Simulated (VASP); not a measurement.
Wanted: the native input for a VASP 6.6.1 run.

```yaml
Task: single point
Functional: PBE
Potentials_or_basis: VASP PAW PBE potentials, release 64 (Ni)
Cutoff: 600 eV
k_mesh: 20 × 20 × 20
Occupations: gaussian, width 0.1 eV
Spin: collinear spin, ferromagnetic start
Starting_moments: "[0.84] μB"
Dipole_correction: no
Further_INCAR_settings: ALGO = Normal; EDIFF = 1e-06; NBANDS = 15
```

The structure of Ni lies in POSCAR:

```
Ni
1.0
    0.0000000000      1.7594317702      1.7594317702
    1.7594317702      0.0000000000      1.7594317702
    1.7594317702      1.7594317702      0.0000000000
Ni
1
Direct
    0.0000000000      0.0000000000      0.0000000000
```

The input as run:

INCAR

```
PREC = Accurate
ENCUT = 600
EDIFF = 1E-6
ISMEAR = 0
SIGMA = 0.1
LREAL = False
LASPH = True
NELM = 200
ALGO = Normal
ISIF = 2
LWAVE = False
LCHARG = False
ISPIN = 2
MAGMOM = 0.84
LORBIT = 11
LMAXMIX = 4
GGA = PE
NBANDS = 15
GGA_COMPAT = False
```

KPOINTS

```
Automatic mesh
0
Gamma
  20 20 20
```

Potentials or basis: VASP PAW PBE potentials, release 64 (Ni).

Launch:

```bash
$ cat potpaw_PBE.64/Ni/POTCAR > POTCAR
$ mpirun -np 1 vasp_std > vasp.out
```

It gave:

| Quantity | Value |
| --- | --- |
| Pressure | -0.2 GPa |
| Net moment | 0.63 μB per cell |
| Site moments | Ni +0.64 μB |
| Valence electrons inside the program's atomic spheres | Ni 9.31 |

Wall time 2.3 min on 1 thread of Intel Xeon 8481C (shared host), peak memory 0.19 GiB.
